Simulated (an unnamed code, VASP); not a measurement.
## One calculation of BN, two programs

The input INCAR:

```
ALGO = Normal ; EDIFF = 1E-6
ENCUT = 520 ; GGA = PS
ISIF = 2 ; ISMEAR = 0
LASPH = T ; LCHARG = F
LREAL = F ; LWAVE = F
NBANDS = 26 ; NELM = 80
PREC = Accurate ; SIGMA = 0.05
```

Contents of KPOINTS:

```
k-points
0
Gamma
  6 6 10
```

Contents of POSCAR:

```
BN
1.0
    4.3982250342      0.0000000000      0.0000000000
    0.0000000000      4.3982250342      0.0000000000
    0.0000000000      0.0000000000      2.3096000000
B N
4 4
Direct
    0.1741337327      0.8258662673      0.5000000000
    0.3258662673      0.3258662673      0.0000000000
    0.6741337327      0.6741337327      0.0000000000
    0.8258662673      0.1741337327      0.5000000000
    0.8123909516      0.8123909516      0.5000000000
    0.3123909516      0.6876090484      0.0000000000
    0.6876090484      0.3123909516      0.0000000000
    0.1876090484      0.1876090484      0.5000000000
```

Input for the unnamed code:

```yaml
crystal:
  lattice:
    - [4.3982250342, 0.0, 0.0]
    - [0.0, 4.3982250342, 0.0]
    - [0.0, 0.0, 2.3096]
  atoms:
    - { symbol: B, position: [0.1741337327, 0.8258662673, 0.5] }
    - { symbol: B, position: [0.3258662673, 0.3258662673, 0.0] }
    - { symbol: B, position: [0.6741337327, 0.6741337327, 0.0] }
    - { symbol: B, position: [0.8258662673, 0.1741337327, 0.5] }
    - { symbol: "N", position: [0.8123909516, 0.8123909516, 0.5] }
    - { symbol: "N", position: [0.3123909516, 0.6876090484, 0.0] }
    - { symbol: "N", position: [0.6876090484, 0.3123909516, 0.0] }
    - { symbol: "N", position: [0.1876090484, 0.1876090484, 0.5] }
basis:
  ecutwfc: 520.0
kpoints:
  mp_grid: { grid: [6, 6, 10] }
hamiltonian:
  xc: pbesol
  pseudopotentials: { kind: paw, paw: { folder: soft_1 } }
scf:
  occupations: { method: gaussian, width: 0.05 }
output:
  forces: true
  stress: true
  eigenvalues: true
```

Alike in both runs: task single point; functional PBEsol; k mesh 6 × 6 × 10; occupations gaussian, width 0.05 eV; no spin polarisation.

|  | VASP | unnamed code |
| --- | --- | --- |
| version | VASP 6.6.1 | unnamed code |
| potentials or method | VASP PAW PBE potentials, release 64 (B, N) | scalar-relativistic, plane waves, PAW |
| plane-wave cutoff (eV) | 520 | 520 |
| valence electrons in the cell | 32 | 32 |

```csv
,VASP,unnamed code,unnamed code less VASP
gap on the k mesh at the Fermi level (eV),4.23,4.25,+0.017
least direct gap on the mesh (eV),5.78,5.80,+0.015
rms of the force components (eV/Å),0.621,0.605,-0.0164
```

VASP's potentials were made for PBE, not for PBEsol, and the unnamed code warns of the same on its side. Atom by atom the forces differ by 0.017 eV/Å (rms over components).

How long it took:

|  | unnamed code | VASP |
| --- | --- | --- |
| wall time | 6.7 s | not given |
| run on | 2 threads | 1 core |
| processor | Arm Neoverse N1 | Intel Xeon Platinum 8375C (Ice Lake) |
| launch command | `dft run input.yaml --threads 2 --pin off --max-ram 4096MiB --backend cpu --events-out ev --progress --plain --runs-dir out` | `mpirun -np 1 vasp_std > vasp.out` |

Each run was timed once on a shared host, so it is rough. A run may also have computed things that aren't shown. The unnamed code was a development build. These times show the scale of the cost.
